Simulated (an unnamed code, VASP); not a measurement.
# Te in VASP and in the unnamed code

Contents of INCAR:

```
SYSTEM = Te
PREC = Accurate
ENCUT = 520
EDIFF = 1E-6
ISMEAR = -1
SIGMA = 0.1
LREAL = .FALSE.
LASPH = .TRUE.
NELM = 60
ALGO = Normal
ISIF = 2
LWAVE = .FALSE.
LCHARG = .FALSE.
GGA = PS
NBANDS = 13
```

Contents of KPOINTS:

```
Automatic mesh
0
G
  10 10 10
  0 0 0
```

The input POSCAR:

```
Te
1.0
   -2.9577914600      3.8759656600      1.5351528900
    2.9577914600     -3.8759656600      1.5351528900
    2.9577914600      3.8759656600     -1.5351528900
Te
2
Direct
    0.9990709802      0.2490709802      0.7500000000
   -0.0316410260      0.7183589740      0.2500000000
```

Input for the unnamed code:

```yaml
crystal:
  lattice:
    - [-2.95779146, 3.87596566, 1.53515289]
    - [2.95779146, -3.87596566, 1.53515289]
    - [2.95779146, 3.87596566, -1.53515289]
  atoms:
    - { symbol: Te, position: [0.9990709801549472, 0.2490709801549473, 0.75] }
    - { symbol: Te, position: [-0.031641025995788594, 0.7183589740042113, 0.25] }
kpoints:
  mp_grid:
    grid: [10, 10, 10]
hamiltonian:
  xc: pbesol
scf:
  occupations:
    method: fermi_dirac
    width: 0.1
output:
  forces: true
```

Alike in both runs: task single point; functional PBEsol; k mesh 10 × 10 × 10; occupations fermi-dirac, width 0.1 eV; no spin polarisation.

|  | VASP | unnamed code |
| --- | --- | --- |
| version | VASP 6.6.1 | unnamed code |
| potentials or method | VASP PAW PBE potentials, release 64 (Te), cutoff 520 eV | plane waves, PAW |
| valence electrons in the cell | 12 | 32 |

|  | VASP | unnamed code | unnamed code less VASP |
| --- | --- | --- | --- |
| rms of the force components (eV/Å) | 0.021 | 0.021 | +0.0001 |

VASP's potentials were made for PBE, not for PBEsol. Atom by atom the forces differ by 0.000 eV/Å (rms over components). The functional is the same, so the differences come from potentials, cutoffs and numerics. VASP's potentials hold 12 valence electrons a cell and the unnamed code's 32, so a difference there can come from the potentials and not from the codes.

Spin-orbit coupling is off throughout.

Time and hardware:

|  | VASP | unnamed code |
| --- | --- | --- |
| wall time | not given | 9.1 s |
| run on | 1 core | 1 thread |
| processor | Intel Xeon Platinum 8488C (Sapphire Rapids) | Arm Neoverse V2 |
| launch command | `mpirun -np 1 vasp_std > vasp.out` | not recorded |

Each run was timed once on a shared host, so it is rough. A run may also have computed things that aren't shown. The unnamed code was a development build.
